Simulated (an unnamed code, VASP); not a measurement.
**Si2Mo in VASP and in the unnamed code**

INCAR

```
ALGO = Normal
EDIFF = 1E-6
ENCUT = 520
GGA = PE
ISIF = 2
ISMEAR = -1
LASPH = True
LCHARG = True
LMAXMIX = 4
LNONCOLLINEAR = True
LORBIT = 11
LREAL = False
LVHAR = True
LWAVE = False
MAGMOM = 0.286 0.356 -0.693 0 0 0 0 0 0
NBANDS = 35
NELM = 150
PREC = Accurate
SIGMA = 0.05
```

Contents of KPOINTS:

```
k-points
0
Gamma
  9 9 9
```

File POSCAR:

```
Si2Mo
1.0
   -1.6000000000      1.6000000000      3.9305000000
    1.6000000000     -1.6000000000      3.9305000000
    1.6000000000      1.6000000000     -3.9305000000
Mo Si
1 2
Direct
    0.0000000000      0.0000000000      0.0000000000
    0.6670000000      0.6670000000      0.0000000000
    0.3330000000      0.3330000000      0.0000000000
```

File input.yaml:

```yaml
crystal:
  lattice:
    - [-1.6, 1.6, 3.9305]
    - [1.6, -1.6, 3.9305]
    - [1.6, 1.6, -3.9305]
  atoms:
    - { symbol: Mo, position: [0.0, 0.0, 0.0], spin: 0.83, spin_axis: [0.344608, 0.428953, -0.835012] }
    - { symbol: Si, position: [0.667, 0.667, 0.0] }
    - { symbol: Si, position: [0.333, 0.333, 0.0] }
kpoints:
  mp_grid: { grid: [9, 9, 9] }
scf:
  occupations: { method: fermi_dirac, width: 0.05 }
hamiltonian:
  xc: pbe
  pseudopotentials:
    kind: all_electron
    lapw: { basis_error: 0.002 }
    relativity: none
magnetization:
  noncollinear: true
output:
  eigenvalues: true
  optics:
    e_range: [0, 8]
    de: 0.1
    sigma: 0.1
    nscf_kmesh: { grid: [9, 9, 9] }
    bands: { spectra_wanted_up_to: 8 }
```

Alike in both runs: functional PBE; k mesh 9 × 9 × 9; occupations fermi-dirac, width 0.05 eV; non-collinear spin.

```csv
,VASP,unnamed code
version,VASP 6.6.1,unnamed code
potentials or method,"VASP PAW PBE potentials, release 64 (Mo_sv, Si), cutoff 520 eV","all-electron LAPW, non-relativistic"
task,single point,optical spectrum
```

```tsv
	VASP	unnamed code	unnamed code less VASP
gap on the k mesh at the Fermi level (eV)	none	none	-
net moment per atom (μB)	0.00	0.00	0.000
```

A gap of «none» marks a metal or a gap that the smearing closes. The unnamed code ran all-electron here, and VASP with PAW potentials.

Noted on the unnamed code's run: the k mesh is thin for a metal, which can move the energy by tens of meV per atom.

How long it took:

|  | VASP | unnamed code |
| --- | --- | --- |
| wall time | not given | 108 s |
| run on | 1 core | 2 threads |
| processor | Intel Xeon 8259CL | Arm Neoverse V1 |
| launch command | `mpirun -np 1 vasp_ncl > vasp.out` | `dft run input.yaml --threads 2 --pin off --max-ram 6144MiB --backend cpu --events-out ev --progress --plain --runs-dir out` |

Each time is that of a single run on a host shared with other jobs, which can slow it. A run may also have computed things that aren't shown. The unnamed code was a development build. These times show the scale of the cost.
